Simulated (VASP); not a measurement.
Runs of VASP 6.6.1 on TiO2. The cells are those of the table. 

```csv
cell,gap on the mesh (eV),pressure (GPa),largest force (eV/Å)
"a = 2.972, b = 5.163, c = 12.048 Å, angles 57.7, 76.9, 73.3°, 12 atoms",(a),-0.3,2.96
"a = 2.972, b = 5.163, c = 11.068 Å, angles 66.4, 83.6, 73.3°, 12 atoms",1.48,-2.4,4.09
"a = 2.972, b = 5.163, c = 10.752 Å, angles 70.6, 84.7, 73.3°, 12 atoms",(b),13.4,23.02
"a = 2.972, b = 5.163, c = 10.498 Å, angles 75.0, 85.9, 73.3°, 12 atoms",2.27,28.3,57.93
```

Alike in all rows: task single point; level PBE+D3(BJ); potentials or basis VASP PAW PBE potentials, release 64 (Ti_sv, O); no spin polarisation; k mesh 9 × 6 × 3; cutoff (eV) 600; smearing gaussian 0.05 eV.

Question: Estimate the missing entries.

Answer: (a) 1.30; (b) 2.41.

Caveats: forces of over 1 eV/Å act on the atoms, so gaps and moduli don't describe the material at rest; atoms lie so close that the PAW spheres overlap strongly, which falsifies energies and pressures (at least some runs); the stress differs along the axes, from -5 to 3 GPa (at least some runs); the stress differs along the axes, from -7 to 1 GPa (at least some runs); the stress differs along the axes, from 5 to 19 GPa (at least some runs); the stress differs along the axes, from 2 to 69 GPa (at least some runs).

A k mesh can miss the band edges.

Timing: 4 timed runs behind this (PBE+D3(BJ) single point; inputs of 12 atoms) took 14 to 31 min of wall time each, on one MPI rank of various AMD EPYC and Intel Xeon processors. Launch command: `mpirun -np 1 vasp_std > vasp.out`. The hosts were shared, so the times are rough.
